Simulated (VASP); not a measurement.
# Ba2VReO6 (Fm-3m) in VASP: single point with r2SCAN

Aim: the single point of Ba2VReO6 with r2SCAN.

All numbers are computed with VASP 6.6.1; they aren't measurements. Logs are shortened: lines on timing, memory, paths and dates and some standing lists are left out, and cuts for length are marked.

### 1 The cell of the first run

It takes space group Fm-3m (No. 225, cubic). The conventional cell has a = 8.158 Å, b = 8.158 Å, c = 8.158 Å, α = 90.00°, β = 90.00°, γ = 90.00°. Within 2.7 Å of Re (site symmetry m-3m) lie 6 O at 2.04 Å. Within 2.7 Å of V (site symmetry m-3m) lie 6 O at 2.04 Å. O (site symmetry 4mm) has 1 Re at 2.04 Å and 1 V at 2.04 Å within 2.7 Å. Within 3.8 Å of Ba (site symmetry -43m) lie 12 O at 2.88 Å and 4 Re at 3.53 Å and 4 V at 3.53 Å.

### 2 Single point, r2SCAN

POSCAR reads:

```
Ba2VReO6
1.0
    0.0000000000      4.0787620000      4.0787620000
    4.0787620000      0.0000000000      4.0787620000
    4.0787620000      4.0787620000      0.0000000000
Re V O Ba
1 1 6 2
Direct
    0.0000000000      0.0000000000      0.0000000000
    0.5000000000      0.5000000000      0.5000000000
    0.7500000000      0.2500000000      0.2500000000
    0.2500000000      0.7500000000      0.2500000000
    0.2500000000      0.7500000000      0.7500000000
    0.7500000000      0.2500000000      0.7500000000
    0.2500000000      0.2500000000      0.7500000000
    0.7500000000      0.7500000000      0.2500000000
    0.2500000000      0.2500000000      0.2500000000
    0.7500000000      0.7500000000      0.7500000000
```

INCAR.step1 reads:

```
PREC     = Accurate       # precision mode
ENCUT    = 1480           # plane-wave cutoff, eV
ISMEAR   = -1             # smearing method
SIGMA    = 0.1            # smearing width, eV
LREAL    = F              # projectors in reciprocal space
LASPH    = T              # aspherical terms in the spheres
NELM     = 120            # most SCF steps
NBANDS   = 53             # bands
GGA      = PE             # functional
ALGO     = Normal         # electronic algorithm
EDIFF    = 1E-5           # SCF threshold, eV
LWAVE    = T              # write WAVECAR
LCHARG   = F              # write CHGCAR
GGA_COMPAT= F
```

INCAR.step2 reads:

```
PREC     = Accurate       # precision mode
ENCUT    = 1480           # plane-wave cutoff, eV
EDIFF    = 1E-6           # SCF threshold, eV
ISMEAR   = -1             # smearing method
SIGMA    = 0.1            # smearing width, eV
LREAL    = F              # projectors in reciprocal space
LASPH    = T              # aspherical terms in the spheres
NELM     = 120            # most SCF steps
ALGO     = Normal         # electronic algorithm
ISIF     = 2              # what is computed and relaxed
LWAVE    = F              # write WAVECAR
LCHARG   = T              # write CHGCAR
METAGGA  = R2SCAN         # meta-GGA
LMIXTAU  = T            
LELF     = T              # ELF
LVHAR    = T            
NBANDS   = 53             # bands
ISTART   = 1            
GGA_COMPAT= F
```

KPOINTS reads:

```
Automatic mesh
0
Gamma
  4 4 4
```

Potentials or basis: VASP PAW PBE potentials, release 64 (Re_sv_GW, V_sv, O_h, Ba_sv).

Started as:

```console
> cat potpaw_PBE.64/Re_sv_GW/POTCAR potpaw_PBE.64/V_sv/POTCAR potpaw_PBE.64/O_h/POTCAR potpaw_PBE.64/Ba_sv/POTCAR > POTCAR
> cp INCAR.step1 INCAR
> mpirun -np 1 vasp_std > vasp.out
> cp INCAR.step2 INCAR
> mpirun -np 1 vasp_std > vasp.out
```

OUTCAR:

```text
PREC = Accurate
   ENCUT = 1480
   EDIFF = 1E-6
   ISMEAR = -1
   LREAL = F
   LASPH = T
   NELM = 120
   ISIF = 2
   METAGGA = R2SCAN
   ISTART = 1

 ion  position               nearest neighbor table
   1  0.000  0.000  0.000-   3 2.04   4 2.04   5 2.04   6 2.04   7 2.04   8 2.04  10 3.53  10 3.53
                            10 3.53   9 3.53   9 3.53   9 3.53  10 3.53   9 3.53
   2  0.500  0.500  0.500-   3 2.04   4 2.04   5 2.04   6 2.04   7 2.04   8 2.04   9 3.53   9 3.53
                             9 3.53  10 3.53  10 3.53  10 3.53  10 3.53   9 3.53
   3  0.750  0.250  0.250-   1 2.04   2 2.04   9 2.88  10 2.88  10 2.88   9 2.88
   4  0.250  0.750  0.250-   1 2.04   2 2.04   9 2.88  10 2.88   9 2.88  10 2.88
   5  0.250  0.750  0.750-   1 2.04   2 2.04  10 2.88   9 2.88   9 2.88  10 2.88
   6  0.750  0.250  0.750-   1 2.04   2 2.04  10 2.88   9 2.88  10 2.88   9 2.88
   7  0.250  0.250  0.750-   1 2.04   2 2.04   9 2.88   9 2.88  10 2.88  10 2.88
   8  0.750  0.750  0.250-   1 2.04   2 2.04  10 2.88  10 2.88   9 2.88   9 2.88
   9  0.250  0.250  0.250-   3 2.88   4 2.88   7 2.88   5 2.88   6 2.88   7 2.88   4 2.88   5 2.88
                             8 2.88   3 2.88   6 2.88   8 2.88   1 3.53   1 3.53   2 3.53   1 3.53
  10  0.750  0.750  0.750-   5 2.88   6 2.88   8 2.88   3 2.88   4 2.88   8 2.88   3 2.88   6 2.88
                             7 2.88   4 2.88   5 2.88   7 2.88   2 3.53   2 3.53   1 3.53   2 3.53

  LATTYP: Found a face centered cubic cell.
 ALAT       =     8.1575240000

  Lattice vectors:

 A1 = (   0.0000000000,   4.0787620000,   4.0787620000)
 A2 = (   4.0787620000,   0.0000000000,   4.0787620000)
 A3 = (   4.0787620000,   4.0787620000,   0.0000000000)

Analysis of symmetry for initial positions (statically):
=====================================================================
 Subroutine PRICEL returns:
 Original cell was already a primitive cell.

 Routine SETGRP: Setting up the symmetry group for a
 face centered cubic supercell.

 Subroutine GETGRP returns: Found 48 space group operations
 (whereof 48 operations were pure point group operations)
 out of a pool of 48 trial point group operations.

The static configuration has the point symmetry O_h .

Analysis of symmetry for dynamics (positions and initial velocities):
=====================================================================
 Subroutine PRICEL returns:
 Original cell was already a primitive cell.

 Routine SETGRP: Setting up the symmetry group for a
 face centered cubic supercell.

 Subroutine GETGRP returns: Found 48 space group operations
 (whereof 48 operations were pure point group operations)
 out of a pool of 48 trial point group operations.

The dynamic configuration has the point symmetry O_h .

 Subroutine INISYM returns: Found 48 space group operations
 (whereof 48 operations are pure point group operations),
 and found     1 'primitive' translations

----------------------------------------------------------------------------------------

                                     Primitive cell

  volume of cell :     135.7110

  direct lattice vectors                    reciprocal lattice vectors
     0.000000000  4.078762000  4.078762000    -0.122586216  0.122586216  0.122586216
     4.078762000  0.000000000  4.078762000     0.122586216 -0.122586216  0.122586216
     4.078762000  4.078762000  0.000000000     0.122586216  0.122586216 -0.122586216

  length of vectors
     5.768240538  5.768240538  5.768240538     0.212325555  0.212325555  0.212325555

  position of ions in fractional coordinates (direct lattice)
     0.000000000  0.000000000  0.000000000
     0.500000000  0.500000000  0.500000000
     0.750000000  0.250000000  0.250000000
     0.250000000  0.750000000  0.250000000
     0.250000000  0.750000000  0.750000000
     0.750000000  0.250000000  0.750000000
     0.250000000  0.250000000  0.750000000
     0.750000000  0.750000000  0.250000000
     0.250000000  0.250000000  0.250000000
     0.750000000  0.750000000  0.750000000

  ion indices of the primitive-cell ions
   primitive index   ion index
                 1           1
                 2           2
                 3           3
                 4           4
                 5           5
                 6           6
                 7           7
                 8           8
                 9           9
                10          10

----------------------------------------------------------------------------------------

 KPOINTS: Automatic mesh

Automatic generation of k-mesh.
 Grid dimensions read from file:
 generate k-points for:    4    4    4

 Generating k-lattice:

  Cartesian coordinates                     Fractional coordinates (reciprocal lattice)
    -0.030646554  0.030646554  0.030646554     0.250000000  0.000000000  0.000000000
     0.030646554 -0.030646554  0.030646554     0.000000000  0.250000000  0.000000000
     0.030646554  0.030646554 -0.030646554     0.000000000  0.000000000  0.250000000

  Length of vectors
     0.053081389  0.053081389  0.053081389

  Shift w.r.t. Gamma in fractional coordinates (k-lattice)
     0.000000000  0.000000000  0.000000000

 Subroutine IBZKPT returns following result:
 ===========================================

 Found      8 irreducible k-points:

 Following reciprocal coordinates:
            Coordinates               Weight
  0.000000  0.000000  0.000000      1.000000
  0.250000  0.000000  0.000000      8.000000
  0.500000  0.000000  0.000000      4.000000
  0.250000  0.250000  0.000000      6.000000
  0.500000  0.250000  0.000000     24.000000
 -0.250000  0.250000  0.000000     12.000000
  0.500000  0.500000  0.000000      3.000000
 -0.250000  0.500000  0.250000      6.000000
   k-points           NKPTS =      8   k-points in BZ     NKDIM =      8   number of bands    NBANDS=     53
   number of dos      NEDOS =    301   number of ions     NIONS =     10
   total plane-waves  NPLWV = 373248
   dimension x,y,z NGX =    72 NGY =   72 NGZ =   72
   dimension x,y,z NGXF=   144 NGYF=  144 NGZF=  144
   ions per type =               1   1   6   2
   NGX,Y,Z   is equivalent  to a cutoff of  20.75, 20.75, 20.75 a.u.
   NGXF,Y,Z  is equivalent  to a cutoff of  41.50, 41.50, 41.50 a.u.
 SYSTEM =  unknown system
   PREC   = accura    normal or accurate (medium, high low for compatibility)
   ISTART =      1    job   : 0-new  1-cont  2-samecut
   ICHARG =      0    charge: 1-file 2-atom 10-const
   ISPIN  =      1    spin polarized calculation?
   LNONCOLLINEAR =      F non collinear calculations
   LSORBIT =      F    spin-orbit coupling
   LASPH  =      T    aspherical Exc in radial PAW
   ENCUT  = 1480.0 eV 108.78 Ry   10.43 a.u.  18.09 18.09 18.09*2*pi/ulx,y,z
   NELM   =    120;   NELMIN=  2; NELMDL=  0     # of ELM steps
   EDIFF  = 0.1E-05   stopping-criterion for ELM
   LREAL  =      F    real-space projection
   EDIFFG = 0.1E-04   stopping-criterion for IOM
   NSW    =      0    number of steps for IOM
   IBRION =     -1    ionic relax: 0-MD 1-quasi-New 2-CG
   NFREE  =      0    steps in history (QN), initial steepest desc. (CG)
   ISIF   =      2    stress and relaxation
   ISYM   =      2    0-nonsym 1-usesym 2-fastsym
   POTIM  = 0.5000    time-step for ionic-motion
   TEBEG  =    0.0;   TEEND  =   0.0 temperature during run
   PSTRESS=    0.0 pullay stress
   NELECT =      84.0000    total number of electrons
   NUPDOWN=      -1.0000    fix difference up-down
   EMIN   =  10.00;   EMAX   =-10.00  energy-range for DOS
   EFERMI =   0.00;   METHOD = LEGACY
   ISMEAR =    -1;   SIGMA  =   0.10  broadening in eV -4-tet -1-fermi 0-gaus
   EFERMI_NEDOS =   21; number of points for ismear=-14 and -15
   IALGO  =     38    algorithm
   IMIX   =      4    mixing-type and parameters
     AMIX     =   0.40;   BMIX     =  1.00
     AMIX_MAG =   1.60;   BMIX_MAG =  1.00
  volume/ion in A,a.u.               =      13.57        91.58
  Fermi-wavevector in a.u.,A,eV,Ry     =   1.395178  2.636504 26.484028  1.946521
  Thomas-Fermi vector in A             =   2.518655
   LORBIT       =      0    0 simple, 1 ext, 2 COOP (PROOUT), +10 PAW based schemes
   METAGGA = R2SCAN    functional components
   LHFCALC =     F    Hartree Fock is set to
   AEXX    =    0.0000 exact exchange contribution
   IVDW    =     0    specifies the selected vdW correction
   LEPSILON=     F    determine dielectric tensor
   LRPA    =     F    only Hartree local field effects (RPA)
 non-spin polarized calculation
  energy-cutoff  :     1480.00
  volume of cell :      135.71
 maximum number of plane-waves:     17614
   NGX = 37   NGY = 37   NGZ = 37

 number of electron      84.0000003 magnetization

 Free energy of the ion-electron system (eV)
  ---------------------------------------------------
  ext. energy  EPLUGINS =         0.00000000
  ---------------------------------------------------
  free energy    TOTEN  =      -182.68078235 eV

  energy without entropy =     -182.51601965  energy(sigma->0) =     -182.59840100

 E-fermi :   6.2646     XC(G=0): -11.8694

 val. band max:        6.2321244386   @ k =   0.5000   0.0000   0.0000
 cond. band min:       6.3059521777   @ k =   0.5000   0.0000   0.0000
 fundamental gap:      0.0738277391
 Fermi energy:         6.2646460925

 k-point     1 :       0.0000    0.0000    0.0000
  band No.  band energies     occupation
      1     -77.8634      2.00000
      2     -62.2407      2.00000
      3     -38.9224      2.00000
      4     -38.9224      2.00000
      5     -38.9224      2.00000
      6     -34.9214      2.00000
[... 45 lines left out ...]
     52      10.6832      0.00000
     53      10.8688      0.00000
[... 390 lines left out ...]
     52      11.5373      0.00000
     53      12.3712      0.00000

------------------------ aborting loop because EDIFF is reached ----------------------------------------

  FORCE on cell =-STRESS in cart. coord.  units (eV):
  Direction    XX          YY          ZZ          XY          YZ          ZX
  --------------------------------------------------------------------------------------
  -------------------------------------------------------------------------------------
  Total       -9.9505795     -9.9505795     -9.9505795      0.0000000     -0.0000000      0.0000000
  in kB     -117.4745710   -117.4745710   -117.4745710      0.0000000     -0.0000000      0.0000000
  external PRESSURE =    -117.4745710 kB  Pullay stress =       0.0000000 kB

 VOLUME and BASIS-vectors are now :
 -----------------------------------------------------------------------------
  energy-cutoff  :     1480.00
  volume of cell :      135.71
      direct lattice vectors                 reciprocal lattice vectors
     0.000000000  4.078762000  4.078762000    -0.122586216  0.122586216  0.122586216
     4.078762000  0.000000000  4.078762000     0.122586216 -0.122586216  0.122586216
     4.078762000  4.078762000  0.000000000     0.122586216  0.122586216 -0.122586216

 POSITION                                       TOTAL-FORCE (eV/Angst)
 -----------------------------------------------------------------------------------
      0.00000      0.00000      0.00000        -0.000000      0.000000     -0.000000
      4.07876      4.07876      4.07876         0.000000      0.000000     -0.000000
      2.03938      4.07876      4.07876        -0.220126      0.000000     -0.000000
      4.07876      2.03938      4.07876        -0.000000     -0.220126     -0.000000
      6.11814      4.07876      4.07876         0.220126      0.000000     -0.000000
      4.07876      6.11814      4.07876        -0.000000      0.220126     -0.000000
      4.07876      4.07876      2.03938        -0.000000      0.000000     -0.220126
      4.07876      4.07876      6.11814        -0.000000      0.000000      0.220126
      2.03938      2.03938      2.03938         0.000000      0.000000      0.000000
      6.11814      6.11814      6.11814        -0.000000      0.000000      0.000000
 -----------------------------------------------------------------------------------
    total drift:                                0.000000      0.000000     -0.000000

  FREE ENERGIE OF THE ION-ELECTRON SYSTEM (eV)
  ---------------------------------------------------
  free  energy   TOTEN  =      -182.6807823485 eV

  energy  without entropy=     -182.5160196511  energy(sigma->0) =     -182.59840100
```

It took 45 min on 1 thread of Intel Xeon Platinum 8488C (Sapphire Rapids), shared host; peak memory 1.1 GiB.

Results:

* Free energy: -182.6808 eV
* Pressure: -11.7 GPa
* Band gap on the k mesh: zero (bands 42 and 43 overlap by 1.91 eV)

Caveat: the cell stands under tension; the PAW data sets were made with another functional, which shifts forces and pressure a little; spin-orbit coupling is left out, which moves the levels of the heavy elements; the run has no spin polarisation; semilocal functionals often make such compounds metallic where correlation or magnetic order opens a gap, which also shifts bond lengths. With open d or f shells a metallic result of r2SCAN can be an artefact of self-interaction; +U or a hybrid may open a gap.

The gap in the log of VASP goes by the Fermi energy; the results here count the filled bands.